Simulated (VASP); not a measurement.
# ZrB2 (P6/mmm) in VASP: relaxation of cell and atoms with slater exchange, pbesol correlation

Aim: the relaxation of cell and atoms of ZrB2 with slater exchange, pbesol correlation.

Everything below comes from runs of VASP 6.6.1. Logs are shortened: lines on timing, memory, paths and dates and some standing lists are left out, and cuts for length are marked.

### Step 1. The cell of the first run

Symmetry: P6/mmm, No. 191, hexagonal system. The conventional cell has a = 3.660 Å, b = 3.660 Å, c = 4.026 Å, α = 90.00°, β = 90.00°, γ = 120.00°. Within 3.8 Å of Zr (site symmetry 6/mmm) lie 12 B at 2.92 Å and 6 Zr at 3.66 Å. Within 2.8 Å of B (site symmetry -6m2) lie 3 B at 2.11 Å.

### Step 2. Relaxation of cell and atoms, slater exchange, pbesol correlation

INCAR

```
SYSTEM = ZrB2
PREC = Accurate ; ENCUT = 500
EDIFF = 1E-7 ; ISMEAR = 0
SIGMA = 0.1 ; LREAL = .FALSE.
LASPH = .TRUE. ; NELM = 120
ALGO = Normal ; ISIF = 3
LWAVE = .FALSE. ; LCHARG = .FALSE.
GGA = LIBXC ; LIBXC1 = LDA_X
LIBXC2 = GGA_C_PBE_SOL ; IBRION = 2
NSW = 80 ; EDIFFG = -0.01
GGA_COMPAT = .FALSE. ; NELMIN = 4
```

KPOINTS

```
regular mesh
0
G
  8 8 7
  0 0 0
```

POSCAR

```
ZrB2
1.0
    3.6600000000      0.0000000000      0.0000000000
   -1.8300000000      3.1696529779      0.0000000000
    0.0000000000      0.0000000000      4.0260000000
Zr B
1 2
Direct
    0.0000000000      0.0000000000      0.0000000000
    0.3333333333      0.6666666667      0.5000000000
    0.6666666667      0.3333333333      0.5000000000
```

Potentials or basis: VASP PAW PBE potentials, release 64 (Zr_sv, B).

Started as:

```console
cat potpaw_PBE.64/Zr_sv/POTCAR potpaw_PBE.64/B/POTCAR > POTCAR
mpirun -np 1 vasp_std > vasp.out
```

OUTCAR:

```text
SYSTEM = ZrB2
   PREC = Accurate
   ENCUT = 500
   EDIFF = 1E-7
   ISMEAR = 0
   LREAL = .FALSE.
   LASPH = .TRUE.
   NELM = 120
   ISIF = 3
   GGA = LIBXC
   IBRION = 2
   NSW = 80
   EDIFFG = -0.01
   NELMIN = 4

 ion  position               nearest neighbor table
   1  0.000  0.000  0.000-   2 2.92   3 2.92   2 2.92   3 2.92   3 2.92   3 2.92   2 2.92   2 2.92
                             3 2.92   3 2.92   2 2.92   2 2.92
   2  0.333  0.667  0.500-   3 2.11   3 2.11   3 2.11   1 2.92   1 2.92   1 2.92   1 2.92   1 2.92
                             1 2.92
   3  0.667  0.333  0.500-   2 2.11   2 2.11   2 2.11   1 2.92   1 2.92   1 2.92   1 2.92   1 2.92
                             1 2.92

  LATTYP: Found a hexagonal cell.
 ALAT       =     3.6600000000
 C/A-ratio  =     1.1000000000

  Lattice vectors:

 A1 = (   3.6600000000,   0.0000000000,   0.0000000000)
 A2 = (  -1.8300000000,   3.1696529779,   0.0000000000)
 A3 = (   0.0000000000,   0.0000000000,   4.0260000000)

Analysis of symmetry for initial positions (statically):
=====================================================================
 Subroutine PRICEL returns:
 Original cell was already a primitive cell.

 Routine SETGRP: Setting up the symmetry group for a
 hexagonal supercell.

 Subroutine GETGRP returns: Found 24 space group operations
 (whereof 24 operations were pure point group operations)
 out of a pool of 24 trial point group operations.

The static configuration has the point symmetry D_6h.

Analysis of symmetry for dynamics (positions and initial velocities):
=====================================================================
 Subroutine PRICEL returns:
 Original cell was already a primitive cell.

 Routine SETGRP: Setting up the symmetry group for a
 hexagonal supercell.

 Subroutine GETGRP returns: Found 24 space group operations
 (whereof 24 operations were pure point group operations)
 out of a pool of 24 trial point group operations.

The dynamic configuration has the point symmetry D_6h.

 Subroutine INISYM returns: Found 24 space group operations
 (whereof 24 operations are pure point group operations),
 and found     1 'primitive' translations

----------------------------------------------------------------------------------------

                                     Primitive cell

  volume of cell :      46.7053

  direct lattice vectors                    reciprocal lattice vectors
     3.660000000  0.000000000  0.000000000     0.273224044  0.157745975  0.000000000
    -1.830000000  3.169652978  0.000000000     0.000000000  0.315491950  0.000000000
     0.000000000  0.000000000  4.026000000     0.000000000  0.000000000  0.248385494

  length of vectors
     3.660000000  3.660000000  4.026000000     0.315491950  0.315491950  0.248385494

  position of ions in fractional coordinates (direct lattice)
     0.000000000  0.000000000  0.000000000
     0.333333333  0.666666667  0.500000000
     0.666666667  0.333333333  0.500000000

  ion indices of the primitive-cell ions
   primitive index   ion index
                 1           1
                 2           2
                 3           3

----------------------------------------------------------------------------------------

 KPOINTS: regular mesh

Automatic generation of k-mesh.
 Grid dimensions read from file:
 generate k-points for:    8    8    7

 Generating k-lattice:

  Cartesian coordinates                     Fractional coordinates (reciprocal lattice)
     0.034153005  0.019718247  0.000000000     0.125000000  0.000000000  0.000000000
     0.000000000  0.039436494  0.000000000     0.000000000  0.125000000  0.000000000
     0.000000000  0.000000000  0.035483642     0.000000000  0.000000000  0.142857143

  Length of vectors
     0.039436494  0.039436494  0.035483642

  Shift w.r.t. Gamma in fractional coordinates (k-lattice)
     0.000000000  0.000000000  0.000000000

 Subroutine IBZKPT returns following result:
 ===========================================

 Found     40 irreducible k-points:

 Following reciprocal coordinates:
            Coordinates               Weight
  0.000000  0.000000  0.000000      1.000000
  0.125000  0.000000  0.000000      6.000000
  0.250000  0.000000  0.000000      6.000000
  0.375000  0.000000  0.000000      6.000000
  0.500000  0.000000  0.000000      3.000000
  0.125000  0.125000  0.000000      6.000000
[... 16 lines left out ...]
  0.250000  0.000000  0.285714     12.000000
  0.375000  0.000000  0.285714     12.000000
 [... further k-points ...]
   k-points           NKPTS =     40   k-points in BZ     NKDIM =     40   number of bands    NBANDS=     13
   number of dos      NEDOS =    301   number of ions     NIONS =      3
   total plane-waves  NPLWV =  23520
   dimension x,y,z NGX =    28 NGY =   28 NGZ =   30
   dimension x,y,z NGXF=    56 NGYF=   56 NGZF=   60
   ions per type =               1   2
   NGX,Y,Z   is equivalent  to a cutoff of  12.72, 12.72, 12.39 a.u.
   NGXF,Y,Z  is equivalent  to a cutoff of  25.44, 25.44, 24.78 a.u.
 SYSTEM =  ZrB2
   PREC   = accura    normal or accurate (medium, high low for compatibility)
   ISTART =      0    job   : 0-new  1-cont  2-samecut
   ICHARG =      2    charge: 1-file 2-atom 10-const
   ISPIN  =      1    spin polarized calculation?
   LNONCOLLINEAR =      F non collinear calculations
   LSORBIT =      F    spin-orbit coupling
   LASPH  =      T    aspherical Exc in radial PAW
   ENCUT  =  500.0 eV  36.75 Ry    6.06 a.u.   6.67  6.67  7.34*2*pi/ulx,y,z
   NELM   =    120;   NELMIN=  4; NELMDL= -5     # of ELM steps
   EDIFF  = 0.1E-06   stopping-criterion for ELM
   LREAL  =      F    real-space projection
   EDIFFG = -.1E-01   stopping-criterion for IOM
   NSW    =     80    number of steps for IOM
   IBRION =      2    ionic relax: 0-MD 1-quasi-New 2-CG
   NFREE  =      1    steps in history (QN), initial steepest desc. (CG)
   ISIF   =      3    stress and relaxation
   ISYM   =      2    0-nonsym 1-usesym 2-fastsym
   POTIM  = 0.5000    time-step for ionic-motion
   TEBEG  =    0.0;   TEEND  =   0.0 temperature during run
   PSTRESS=    0.0 pullay stress
   NELECT =      18.0000    total number of electrons
   NUPDOWN=      -1.0000    fix difference up-down
   EMIN   =  10.00;   EMAX   =-10.00  energy-range for DOS
   EFERMI =   0.00;   METHOD = LEGACY
   ISMEAR =     0;   SIGMA  =   0.10  broadening in eV -4-tet -1-fermi 0-gaus
   EFERMI_NEDOS =   21; number of points for ismear=-14 and -15
   IALGO  =     38    algorithm
   IMIX   =      4    mixing-type and parameters
     AMIX     =   0.40;   BMIX     =  1.00
     AMIX_MAG =   1.60;   BMIX_MAG =  1.00
  volume/ion in A,a.u.               =      15.57       105.06
  Fermi-wavevector in a.u.,A,eV,Ry     =   1.191361  2.251346 19.311316  1.419342
  Thomas-Fermi vector in A             =   2.327425
   LORBIT       =      0    0 simple, 1 ext, 2 COOP (PROOUT), +10 PAW based schemes
   GGA     = LIBXC    functional components
   LHFCALC =     F    Hartree Fock is set to
   AEXX    =    0.0000 exact exchange contribution
   IVDW    =     0    specifies the selected vdW correction
   LEPSILON=     F    determine dielectric tensor
   LRPA    =     F    only Hartree local field effects (RPA)
 conjugate gradient relaxation of ions
 non-spin polarized calculation
 Gauss-broadening in eV      SIGMA  =   0.10
  energy-cutoff  :      500.00
  volume of cell :       46.71
 maximum number of plane-waves:      1203
 NGX is ok and might be reduce to    28

--------------------------------------- Ionic step        1  -------------------------------------------

 number of electron      17.9999999 magnetization

 Free energy of the ion-electron system (eV)
  ---------------------------------------------------
  ext. energy  EPLUGINS =         0.00000000
  ---------------------------------------------------
  free energy    TOTEN  =       -26.07940615 eV

  energy without entropy =      -26.07738398  energy(sigma->0) =      -26.07839507

 E-fermi :   6.2272     XC(G=0): -10.9154

 val. band max:        6.0162513035   @ k =   0.1250   0.0000   0.4286
 cond. band min:       6.2681303153   @ k =   0.0000   0.0000   0.4286
 fundamental gap:      0.2518790118
 Fermi energy:         6.2271771661

 k-point     1 :       0.0000    0.0000    0.0000
  band No.  band energies     occupation
      1     -43.4144      2.00000
      2     -21.4869      2.00000
      3     -21.2846      2.00000
      4     -21.2846      2.00000
      5      -4.3891      2.00000
      6       4.1217      2.00000
      7       4.2394      2.00000
      8       4.2394      2.00000
      9       4.3151      2.00000
     10       7.9954      0.00000
     11       7.9954      0.00000
     12       8.2313      0.00000
     13       8.7291      0.00000
[... 353 lines left out ...]
 k-point    24 :       0.3750    0.0000    0.2857
  band No.  band energies     occupation
      1     -43.3985      2.00000
      2     -21.4970      2.00000
      3     -21.4564      2.00000
      4     -21.3234      2.00000
      5      -2.3804      2.00000
      6       0.4365      2.00000
      7       3.1600      2.00000
      8       3.2882      2.00000
      9       4.4401      2.00000
     10       6.9324      0.00000
     11       8.1858      0.00000
     12       9.2144      0.00000
     13       9.2257      0.00000

 [... further k-points ...]

------------------------ aborting loop because EDIFF is reached ----------------------------------------

  FORCE on cell =-STRESS in cart. coord.  units (eV):
  Direction    XX          YY          ZZ          XY          YZ          ZX
  --------------------------------------------------------------------------------------
  -------------------------------------------------------------------------------------
  Total      -15.9155428    -15.9155428    -13.9695873      0.0000000     -0.0000000     -0.0000000
  in kB     -545.9658317   -545.9658317   -479.2118912      0.0000000     -0.0000000     -0.0000000
  external PRESSURE =    -523.7145182 kB  Pullay stress =       0.0000000 kB
[... 281 lines left out ...]
  energy  without entropy=      -30.4123208228  energy(sigma->0) =      -30.41332031

--------------------------------------- Ionic step        9  -------------------------------------------

 number of electron      18.0000000 magnetization

 Free energy of the ion-electron system (eV)
  ---------------------------------------------------
  ext. energy  EPLUGINS =         0.00000000
  ---------------------------------------------------
  free energy    TOTEN  =       -30.41447514 eV

  energy without entropy =      -30.41247211  energy(sigma->0) =      -30.41347363

 E-fermi :  11.1152     XC(G=0): -13.0235

 val. band max:       10.6559718789   @ k =   0.1250   0.0000   0.4286
 cond. band min:      11.1761113916   @ k =   0.0000   0.0000   0.4286
 fundamental gap:      0.5201395127
 Fermi energy:        11.1152321245

 k-point     1 :       0.0000    0.0000    0.0000
  band No.  band energies     occupation
      1     -37.0836      2.00000
      2     -15.4123      2.00000
      3     -14.7491      2.00000
      4     -14.7491      2.00000
      5      -1.9688      2.00000
      6       8.0840      2.00000
      7       8.0840      2.00000
      8       8.0914      2.00000
      9       8.7880      2.00000
     10      14.6332      0.00000
     11      14.6332      0.00000
     12      15.6220      0.00000
     13      15.6220      0.00000
[... 353 lines left out ...]
 k-point    24 :       0.3750    0.0000    0.2857
  band No.  band energies     occupation
      1     -36.9375      2.00000
      2     -15.7082      2.00000
      3     -15.4995      2.00000
      4     -14.9432      2.00000
      5       0.8170      2.00000
      6       3.7587      2.00000
      7       6.8295      2.00000
      8       7.4769      2.00000
      9       8.3691      2.00000
     10      12.8115      0.00000
     11      14.7633      0.00000
     12      16.8218      0.00000
     13      16.8408      0.00000

 [... further k-points ...]

------------------------ aborting loop because EDIFF is reached ----------------------------------------

  FORCE on cell =-STRESS in cart. coord.  units (eV):
  Direction    XX          YY          ZZ          XY          YZ          ZX
  --------------------------------------------------------------------------------------
  -------------------------------------------------------------------------------------
  Total        0.0009220      0.0009220     -0.0042139      0.0000000      0.0000000      0.0000000
  in kB        0.0511310      0.0511310     -0.2336756      0.0000000      0.0000000      0.0000000
  external PRESSURE =      -0.0438045 kB  Pullay stress =       0.0000000 kB
[... 18 lines left out ...]
  FREE ENERGIE OF THE ION-ELECTRON SYSTEM (eV)
  ---------------------------------------------------
  free  energy   TOTEN  =       -30.4144751440 eV

  energy  without entropy=      -30.4124721122  energy(sigma->0) =      -30.41347363

 reached required accuracy - stopping structural energy minimisation
```

Wall time 73 s (1 thread of Intel Xeon 6975P-C (Granite Rapids), shared host); peak memory 0.18 GiB.

Results:

```
Free energy                           : -30.4145 eV
Relaxed volume                        : 9.63 Å³/atom
Relaxed cell                          : a = 3.120 Å, b = 3.120 Å, c = 3.428 Å, α = 90.00°, β = 90.00°, γ = 120.00°
Space group after relaxing (to 0.1 Å) : P6/mmm (No. 191)
Energy gained by relaxing             : 1445.0 meV/atom
Ionic steps                           : 9
Pressure after relaxing               : 0.0 GPa
Band gap on the k mesh                : zero (bands 9 and 10 overlap by 0.32 eV)
```

Step by step:
| step | energy change (eV) | largest force (eV/Å) | pressure (GPa) | volume (Å³) |
| --- | --- | --- | --- | --- |
| 1 | 0.0000 | 0.0000 | -52.37 | 46.71 |
| 2 | -0.0573 | 0.0000 | 204.43 | 20.05 |
| 3 | -4.2980 | 0.0000 | -8.71 | 29.89 |
| 4 | -4.3210 | 0.0000 | -3.08 | 29.24 |
| 5 | -4.3236 | 0.0000 | -0.19 | 28.94 |
| 6 | -4.3350 | 0.0000 | 0.55 | 28.84 |
| 7 | -4.3350 | 0.0000 | 0.56 | 28.83 |
| 8 | -4.3349 | 0.0000 | -0.69 | 28.96 |
| 9 | -4.3351 | 0.0000 | 0.00 | 28.89 |

Final structure:
```
Zr B
1.0
     3.11968    0.00000    0.00000
    -1.55984    2.70172    0.00000
     0.00000    0.00000    3.42790
Zr B
1 2
Direct
  0.00000 0.00000 0.00000
  0.33333 0.66667 0.50000
  0.66667 0.33333 0.50000
```

Caveat: the volume moved by over 15 % at a fixed basis, so the end points are rough; the PAW data sets were made with another functional, which shifts forces and pressure a little.

The gap in the log of VASP goes by the Fermi energy; the results here count the filled bands.